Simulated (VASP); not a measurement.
Mg2CdO3:

```xyz
6
Lattice="4.5578 0.0000 0.0000 -2.2789 3.9472 0.0000 0.0000 0.0000 4.8624" Properties=species:S:1:pos:R:3 pbc="T T T"
Mg    0.0000    2.6315    0.0000
Mg    2.2789    1.3157    0.0000
Cd    0.0000    0.0000    2.4312
O     2.2789    0.0000    2.4312
O    -1.1395    1.9736    2.4312
O     1.1395    1.9736    2.4312
```

The cell was generated, and may not be a known phase.

- Program: VASP 6.6.1
- Task: relaxation of cell and atoms
- Functional: PBE
- Potentials or basis: VASP PAW PBE potentials, release 64 (Mg, Cd, O)
- Cutoff: 600 eV
- k mesh: 3 × 3 × 3
- Occupations: gaussian, width 0.15 eV
- Spin: no spin polarisation

At the start: pressure 4.0 GPa; volume 14.58 Å³/atom.

Problem. How do energy, volume and symmetry change on relaxing?

Solution. Over 12 steps the energy falls by 1802.7 meV/atom and the volume is 11.78 Å³/atom (-19.2 %); space group P6/mmm (No. 191, to 0.1 Å) before and after.

Step by step:
```tsv
step	energy change (eV)	largest force (eV/Å)	pressure (GPa)	volume (Å³)
1	0.0000	0.0000	4.00	87.48
2	-3.1760	0.0000	-8.58	90.88
3	-8.7241	0.0000	-11.81	82.87
4	-8.6783	0.0000	-17.28	90.69
5	-9.5797	0.0000	-17.62	89.04
6	-9.1663	0.0000	14.95	66.90
7	-10.3381	0.0000	-8.97	78.39
8	-10.3434	0.0000	-8.21	77.78
9	-10.8089	0.0000	-0.47	71.04
10	-10.8157	0.0000	0.60	70.33
11	-10.8157	0.0000	0.84	70.18
12	-10.8165	0.0000	-0.07	70.66
```

Final structure:
```yaml
crystal:
  lattice:
    - [5.33049, 0.00000, 0.00000]
    - [-2.66525, 4.61634, 0.00000]
    - [0.00000, 0.00000, 2.87158]
  atoms:
    - { symbol: Mg, position: [0.33333, 0.66667, 0.00000] }
    - { symbol: Mg, position: [0.66667, 0.33333, 0.00000] }
    - { symbol: Cd, position: [0.00000, 0.00000, 0.50000] }
    - { symbol: O, position: [0.50000, 0.00000, 0.50000] }
    - { symbol: O, position: [0.00000, 0.50000, 0.50000] }
    - { symbol: O, position: [0.50000, 0.50000, 0.50000] }
```

Caveat: the k points lie up to 0.73 Å⁻¹ apart in the final cell; the volume moved by over 15 % at a fixed basis, so the end points are rough.

Cost: the PBE cell relaxation behind this (6 atoms in its input) needed 3.1 min on one MPI rank of Intel Xeon 8481C. The command was `mpirun -np 1 vasp_std > vasp.out`. The host was shared, so the time is rough.
